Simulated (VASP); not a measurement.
# TaSe2 (r_r1.a) in VASP: single point with PBEsol+D4

Aim: the single point of TaSe2 (r_r1.a) with PBEsol+D4.

Program: VASP 6.6.1. These are calculated values, not measurements. Logs are shortened: lines on timing, memory, paths and dates and some standing lists are left out, and cuts for length are marked.

**1. The cell of the first run**

The cell holds a slab with vacuum, 3 atoms: a = 3.382 Å, b = 3.382 Å, c = 25.020 Å, α = 90.00°, β = 90.00°, γ = 120.00°.

**2. Single point, PBEsol+D4**

Input file INCAR:

```
SYSTEM = TaSe2
  PREC = Accurate
  ENCUT = 400
  EDIFF = 1E-6
  ISMEAR = 0
  SIGMA = 0.04
  LREAL = .False.
  LASPH = .True.
  NELM = 120
  ALGO = Normal
  ISIF = 2
  LWAVE = .False.
  LCHARG = .False.
  LDIPOL = .True.
  IDIPOL = 3
  DIPOL = 0.5 0.5 0.374
  GGA = PS
  IVDW = 13
  NBANDS = 18
  GGA_COMPAT = .False.
  NELMDL = -8
```

Input file KPOINTS:

```
regular mesh
0
Gamma
  12 12 1
  0 0 0
```

Input file POSCAR:

```
TaSe2
1.0
    3.3818115583      0.0000000000      0.0000000000
   -1.6909057792      2.9287347203      0.0000000000
    0.0000000000      0.0000000000     25.0200000000
Se Ta
2 1
Direct
    0.6666666667      0.3333333333      0.3066460473
    0.6666666667      0.3333333333      0.4407735579
    0.3333333333      0.6666666667      0.3739813073
```

Potentials or basis: VASP PAW PBE potentials, release 64 (Se, Ta_pv).

Command:

```sh
$ cat potpaw_PBE.64/Se/POTCAR potpaw_PBE.64/Ta_pv/POTCAR > POTCAR
$ mpirun -np 1 vasp_std > vasp.out
```

OUTCAR:

```text
SYSTEM = TaSe2
   PREC = Accurate
   ENCUT = 400
   EDIFF = 1E-6
   ISMEAR = 0
   LREAL = .False.
   LASPH = .True.
   NELM = 120
   ISIF = 2
   GGA = PS
   IVDW = 13
   NELMDL = -8

 ion  position               nearest neighbor table
   1  0.667  0.333  0.307-   3 2.58   3 2.58   3 2.58
   2  0.667  0.333  0.441-   3 2.57   3 2.57   3 2.57
   3  0.333  0.667  0.374-   2 2.57   2 2.57   2 2.57   1 2.58   1 2.58   1 2.58

  LATTYP: Found a hexagonal cell.
 ALAT       =     3.3818115583
 C/A-ratio  =     7.3984015870

  Lattice vectors:

 A1 = (   3.3818115583,   0.0000000000,   0.0000000000)
 A2 = (  -1.6909057792,   2.9287347203,   0.0000000000)
 A3 = (   0.0000000000,   0.0000000000,  25.0200000000)

Analysis of symmetry for initial positions (statically):
=====================================================================
 Subroutine PRICEL returns:
 Original cell was already a primitive cell.

 Routine SETGRP: Setting up the symmetry group for a
 hexagonal supercell.

 Subroutine GETGRP returns: Found  6 space group operations
 (whereof  6 operations were pure point group operations)
 out of a pool of 24 trial point group operations.

The static configuration has the point symmetry C_3v.

Analysis of symmetry for dynamics (positions and initial velocities):
=====================================================================
 Subroutine PRICEL returns:
 Original cell was already a primitive cell.

 Routine SETGRP: Setting up the symmetry group for a
 hexagonal supercell.

 Subroutine GETGRP returns: Found  6 space group operations
 (whereof  6 operations were pure point group operations)
 out of a pool of 24 trial point group operations.

The dynamic configuration has the point symmetry C_3v.

 Subroutine INISYM returns: Found  6 space group operations
 (whereof  6 operations are pure point group operations),
 and found     1 'primitive' translations

----------------------------------------------------------------------------------------

                                     Primitive cell

  volume of cell :     247.8088

  direct lattice vectors                    reciprocal lattice vectors
     3.381811558  0.000000000  0.000000000     0.295699504  0.170722188  0.000000000
    -1.690905779  2.928734720  0.000000000     0.000000000  0.341444376  0.000000000
     0.000000000  0.000000000 25.020000000     0.000000000  0.000000000  0.039968026

  length of vectors
     3.381811558  3.381811558 25.020000000     0.341444376  0.341444376  0.039968026

  position of ions in fractional coordinates (direct lattice)
     0.666666667  0.333333333  0.306646047
[... 84 lines left out ...]
   PSTRESS=    0.0 pullay stress
   NELECT =      23.0000    total number of electrons
   NUPDOWN=      -1.0000    fix difference up-down
   EMIN   =  10.00;   EMAX   =-10.00  energy-range for DOS
   EFERMI =   0.00;   METHOD = LEGACY
   ISMEAR =     0;   SIGMA  =   0.04  broadening in eV -4-tet -1-fermi 0-gaus
   EFERMI_NEDOS =   21; number of points for ismear=-14 and -15
   IALGO  =     38    algorithm
   IMIX   =      4    mixing-type and parameters
     AMIX     =   0.40;   BMIX     =  1.00
     AMIX_MAG =   1.60;   BMIX_MAG =  1.00
  volume/ion in A,a.u.               =      82.60       557.43
  Fermi-wavevector in a.u.,A,eV,Ry     =   0.741217  1.400696  7.475071  0.549402
  Thomas-Fermi vector in A             =   1.835805
   LORBIT       =      0    0 simple, 1 ext, 2 COOP (PROOUT), +10 PAW based schemes
   GGA     = PS    functional components
   LHFCALC =     F    Hartree Fock is set to
   AEXX    =    0.0000 exact exchange contribution
   IVDW    =    13    specifies the selected vdW correction
   LEPSILON=     F    determine dielectric tensor
   LRPA    =     F    only Hartree local field effects (RPA)
 non-spin polarized calculation
 Gauss-broadening in eV      SIGMA  =   0.04
  energy-cutoff  :      400.00
  volume of cell :      247.81
 maximum number of plane-waves:      4571
 NGX is ok and might be reduce to    24
   NGX = 11   NGY = 11   NGZ = 81

 dipolmoment           0.000000      0.000000      0.000389 electrons x Angstroem

 number of electron      23.0000009 magnetization

 dipolmoment           0.000000      0.000000     -0.001325 electrons x Angstroem

 Free energy of the ion-electron system (eV)
  ---------------------------------------------------
  ext. energy  EPLUGINS =         0.00000000
  ---------------------------------------------------
  free energy    TOTEN  =       -22.66620333 eV

  energy without entropy =      -22.66438697  energy(sigma->0) =      -22.66529515

 E-fermi :  -2.9479     XC(G=0):  -3.1230

 val. band max:       -2.9715240807   @ k =   0.2500   0.1667   0.0000
 cond. band min:      -2.8507323598   @ k =   0.1667   0.0833   0.0000
 fundamental gap:      0.1207917209
 Fermi energy:        -2.9478922476

 k-point     1 :       0.0000    0.0000    0.0000
  band No.  band energies     occupation
      1     -37.3613      2.00000
      2     -37.2482      2.00000
      3     -37.2482      2.00000
      4     -17.1525      2.00000
      5     -15.8918      2.00000
      6      -8.5731      2.00000
[... 376 lines left out ...]
      5     -14.9881      2.00000
      6      -7.7136      2.00000
[... 10 lines left out ...]
     17       3.3433      0.00000
     18       3.9193      0.00000

------------------------ aborting loop because EDIFF is reached ----------------------------------------

 vacuum level on the upper side and lower side of the slab       (xc-potential included)        -0.020         0.004

  DFT-D4 for vdW energy calculation

  Edisp (eV):   -0.42385

  FORCE on cell =-STRESS in cart. coord.  units (eV):
  Direction    XX          YY          ZZ          XY          YZ          ZX
  --------------------------------------------------------------------------------------
  -------------------------------------------------------------------------------------
  Total       0.77680     0.77680     0.08138    -0.00000     0.00000    -0.00000
  in kB       5.02232     5.02232     0.52614    -0.00000     0.00000    -0.00000
  external pressure =        3.52 kB  Pullay stress =        0.00 kB

 VOLUME and BASIS-vectors are now :
 -----------------------------------------------------------------------------
  energy-cutoff  :      400.00
  volume of cell :      247.81
      direct lattice vectors                 reciprocal lattice vectors
     3.381811558  0.000000000  0.000000000     0.295699504  0.170722188  0.000000000
    -1.690905779  2.928734720  0.000000000     0.000000000  0.341444376  0.000000000
     0.000000000  0.000000000 25.020000000     0.000000000  0.000000000  0.039968026

 POSITION                                       TOTAL-FORCE (eV/Angst)
 -----------------------------------------------------------------------------------
      1.69091      0.97624      7.67228        -0.000000      0.000000      0.042900
      1.69091      0.97624     11.02815         0.000000      0.000000      0.106184
     -0.00000      1.95249      9.35701         0.000000     -0.000000     -0.149084
 -----------------------------------------------------------------------------------
    total drift:                                0.000000     -0.000000     -0.000509

  FREE ENERGIE OF THE ION-ELECTRON SYSTEM (eV)
  ---------------------------------------------------
  free  energy   TOTEN  =       -23.0900575281 eV

  energy  without entropy=      -23.0882411735  energy(sigma->0) =      -23.08914935

 vacuum level on the upper side and lower side of the slab         2.447         2.472
```

OSZICAR:

```text
N       E                     dE             d eps       ncg     rms          rms(c)
DAV:   1     0.115582610065E+03    0.11558E+03   -0.90236E+03   844   0.753E+02
DAV:   2    -0.123146170578E+02   -0.12790E+03   -0.12614E+03   918   0.178E+02
DAV:   3    -0.235983672075E+02   -0.11284E+02   -0.11184E+02   988   0.527E+01
[... 17 lines left out ...]
DAV:  21    -0.226661623334E+02   -0.29621E-04   -0.60194E-07   782   0.261E-03    0.132E-03
DAV:  22    -0.226661912380E+02   -0.28905E-04   -0.10485E-06   686   0.304E-03    0.457E-04
DAV:  23    -0.226661994138E+02   -0.81758E-05   -0.24283E-07   742   0.149E-03    0.332E-04
DAV:  24    -0.226662023616E+02   -0.29478E-05   -0.76563E-08   702   0.700E-04    0.127E-04
DAV:  25    -0.226662033294E+02   -0.96773E-06   -0.26218E-08   656   0.425E-04
   1 F= -.23090058E+02 E0= -.23089149E+02  d E =-.181635E-02
```

Run time: 3.6 min. Hardware: 1 thread of Intel Xeon 8259CL, shared host; peak memory 0.33 GiB.

What came out:

```
Free energy                : -23.0901 eV
Largest force              : 0.149 eV/Å
Dispersion energy per atom : -0.141 eV
```

Forces in eV/Å, atoms in the order of the input:
```
Se   0.000  0.000  0.043
Se   0.000  0.000  0.106
Ta   0.000  0.000 -0.149
```

Caveat: the PAW data sets were made with another functional, which shifts forces and pressure a little; spin-orbit coupling is left out, which moves the levels of the heavy elements.
